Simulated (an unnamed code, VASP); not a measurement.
# One calculation of Cu, two programs

```
Cu
1.0
     5.56011    0.00000    0.00000
     0.00000    5.56011    0.00000
    -2.78005   -2.78005    5.60676
Cu
2
Direct
  0.50000 0.00000 0.00000
  0.00000 0.50000 0.00000
```

Alike in both runs: task single point; functional LDA; k mesh 6 × 6 × 6; occupations gaussian, width 0.1 eV; collinear spin.

```csv
,VASP,unnamed code
version,VASP 6.6.1,unnamed code
potentials or method,"VASP PAW LDA potentials, release 64 (Cu)","scalar-relativistic, plane waves, PAW"
plane-wave cutoff (eV),520,420
valence electrons in the cell,22,38
```

```tsv
	VASP	unnamed code	unnamed code less VASP
gap on the k mesh at the Fermi level (eV)	none	none	-
net moment per atom (μB)	0.00	0.00	0.000
```

LDA's correlation is that of Perdew and Zunger in VASP and of Perdew and Wang (1992) in the unnamed code. A gap of «none» marks a metal or a gap that the smearing closes. VASP's potentials hold 22 valence electrons a cell and the unnamed code's 38, so a difference there can come from the potentials and not from the codes. The unnamed code's warnings: seeded moment not kept.

How long it took:

- unnamed code: 21 s of wall time on 2 threads of an Arm Neoverse N1, started by `dft run input.yaml --threads 2 --pin off --max-ram 4096MiB --backend cpu --events-out ev --progress --plain --runs-dir out`.

Each time is that of a single run on a host shared with other jobs, which can slow it. A run may also have computed things that aren't shown. The unnamed code was a development build. These times show the scale of the cost.
